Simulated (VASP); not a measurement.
The system is Ni.

```
CELL_PARAMETERS angstrom
3.95407 0.00000 0.00000
-1.97704 3.42433 0.00000
0.00000 0.00000 2.42385
ATOMIC_POSITIONS crystal
Ni 0.00000 0.00000 0.00000
Ni 0.33333 0.66667 0.50000
Ni 0.66667 0.33333 0.50000
```

This isn't the form of Ni at room conditions, which is fcc.

| Property | Result |
| --- | --- |
| Program | VASP 6.6.1 |
| Task | relaxation of cell and atoms |
| Functional | PBE |
| Potentials or basis | VASP PAW PBE potentials, release 64 (Ni) |
| Cutoff | 600 eV |
| k mesh | 9 × 9 × 13 |
| Occupations | fermi-dirac, width 0.1 eV |
| Spin | no spin polarisation |

At the start: pressure 2.3 GPa; volume 10.94 Å³/atom.

Question: Where does the relaxation end?

Answer: Over 7 steps the energy falls by 3.5 meV/atom and the volume is 11.05 Å³/atom (+1.0 %); space group P6/mmm (No. 191, to 0.1 Å) before and after.

The path:
```csv
step,energy change (eV),largest force (eV/Å),pressure (GPa),volume (Å³)
1,0.0000,0.0000,2.25,32.82
2,-0.0079,0.0000,-2.18,33.55
3,-0.0095,0.0000,-1.21,33.33
4,-0.0095,0.0000,-0.79,33.31
5,-0.0095,0.0000,-0.85,33.32
6,-0.0104,0.0000,0.39,33.11
7,-0.0105,0.0000,0.03,33.16
```

Final structure:
```xyz
3
Lattice="3.9928 0.0000 0.0000 -1.9964 3.4578 0.0000 0.0000 0.0000 2.4018" Properties=species:S:1:pos:R:3 pbc="T T T"
Ni    0.0000    0.0000    0.0000
Ni    0.0000    2.3052    1.2009
Ni    1.9964    1.1526    1.2009
```

Caveat: the run has no spin polarisation.

Timing: the PBE cell relaxation behind this (3 atoms in its input) took 1.7 min of wall time on one MPI rank of AMD EPYC 9R45 (Zen 5). Launch command: `mpirun -np 1 vasp_std > vasp.out`. The host was shared, so the time is rough.
